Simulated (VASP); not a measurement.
# TaS2: single point with PBE+D3(BJ)

The system is TaS2, a slab with vacuum.

```xyz
3
Lattice="3.4330 0.0000 0.0000 -1.7165 2.9731 0.0000 0.0000 0.0000 32.1803" Properties=species:S:1:pos:R:3 pbc="T T T"
S     1.7165    0.9910   14.4672
S     0.0000    1.9820   17.7132
Ta    0.0000    0.0000   16.0902
```

```json
{"Program": "VASP 6.6.1", "Task": "single point", "Functional": "PBE", "Dispersion": "D3(BJ)", "Potentials or basis": "VASP PAW PBE potentials, release 64 (S, Ta_pv)", "Cutoff": "400 eV", "k mesh": "15 × 15 × 1", "Occupations": "gaussian, width 0.1 eV", "Spin": "no spin polarisation"}
```

| Item | Value |
| --- | --- |
| Largest force | 1.608 eV/Å |
| Band gap on the k mesh | zero (an odd number of electrons rules out a gap without spin polarisation) |
| Dispersion energy per atom | -0.265 eV |

Forces in eV/Å, atoms in the order of the input:
```
S    0.000  0.000  1.608
S    0.000  0.000 -1.608
Ta   0.000  0.000  0.000
```

Levels at points of the mesh, in eV from the Fermi level:
```tsv
k point	band 7	band 8	band 9	band 10	band 11	band 12	band 13	band 14	band 15	band 16
(0.00, 0.00, 0.00)	-3.27	-3.27	-2.50	-0.64	-0.64	0.25	0.25	0.26	3.52	3.52
```

Wall time 3.5 min on 1 thread of Intel Xeon 8481C, on a shared host, peak memory 0.38 GiB.

Caveat: spin-orbit coupling is left out, which moves the levels of the heavy elements; an odd number of electrons without spin polarisation forces a metal; a magnetic or distorted state may lie lower.
